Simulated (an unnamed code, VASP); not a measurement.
## One calculation of BN, two programs

Contents of POSCAR:

```
BN
1.0
   -0.0133555684      1.7458259350      1.7458259350
    1.7458259350     -0.0133555684      1.7458259350
    1.7324703666      1.7324703666      0.0000000000
B N
1 1
Direct
    0.0000000000      0.0000000000      0.0000000000
    0.5000000000      0.5000000000      0.5000000000
```

Contents of INCAR.step1:

```
PREC = Accurate
ENCUT = 520
EDIFF = 1E-5
ISMEAR = 0
SIGMA = 0.01
LREAL = False
LASPH = True
NELM = 80
ALGO = Normal
ISIF = 2
LWAVE = True
GGA = PE
NBANDS = 11
```

The input INCAR.step2:

```
PREC = Accurate
ENCUT = 520
EDIFF = 1E-7
ISMEAR = 0
SIGMA = 0.01
LREAL = False
LASPH = True
NELM = 80
ALGO = Normal
ISIF = 2
LWAVE = False
LCHARG = True
GGA = PE
LHFCALC = True
HFSCREEN = 0.2079
PRECFOCK = Normal
LELF = True
LVHAR = True
ISTART = 1
NBANDS = 11
```

The input KPOINTS:

```
regular mesh
0
Gamma
  8 8 8
```

Input for the unnamed code:

```yaml
crystal:
  lattice:
    - [-0.0133555684, 1.745825935, 1.745825935]
    - [1.745825935, -0.0133555684, 1.745825935]
    - [1.7324703666, 1.7324703666, 0.0]
  atoms:
    - { symbol: B, position: [0.0, 0.0, 0.0] }
    - { symbol: "N", position: [0.5, 0.5, 0.5] }
kpoints:
  mp_grid: { grid: [8, 8, 8] }
  band_path:
    path:
      - [0.0, 0.0, 0.0]
      - [0.5, 0.0, 0.5]
      - [0.625, 0.25, 0.625]
      - [0.375, 0.375, 0.75]
      - [0.5, 0.5, 0.5]
      - [0.5, 0.25, 0.75]
      - [0.0, 0.1666666667, -0.1666666667]
    npoints: 1
hamiltonian:
  xc: hse06
scf:
  occupations: { method: fixed }
  n_extra_bands: 4
output:
  forces: true
  stress: true
  eigenvalues: true
```

Change from the starting cell: shear_xy strain -1.5%.

Alike in both runs: task single point; functional HSE06; k mesh 8 × 8 × 8; no spin polarisation.

|  | VASP | unnamed code |
| --- | --- | --- |
| version | VASP 6.6.1 | unnamed code |
| potentials or method | VASP PAW PBE potentials, release 64 (B, N) | plane waves, PAW |
| plane-wave cutoff (eV) | 520 | 420 |
| occupations | gaussian, width 0.01 eV | fixed |
| valence electrons in the cell | 8 | 8 |

```tsv
	VASP	unnamed code	unnamed code less VASP
gap on the k mesh at the Fermi level (eV)	2.18	2.19	+0.010
pressure (GPa)	-8.1	-8.3	-0.28
traceless stress, the component that is largest in VASP (GPa)	10.04	10.04	+0.002
```

The unnamed code's warnings: stress exchange threshold loose, stress scf threshold loose.
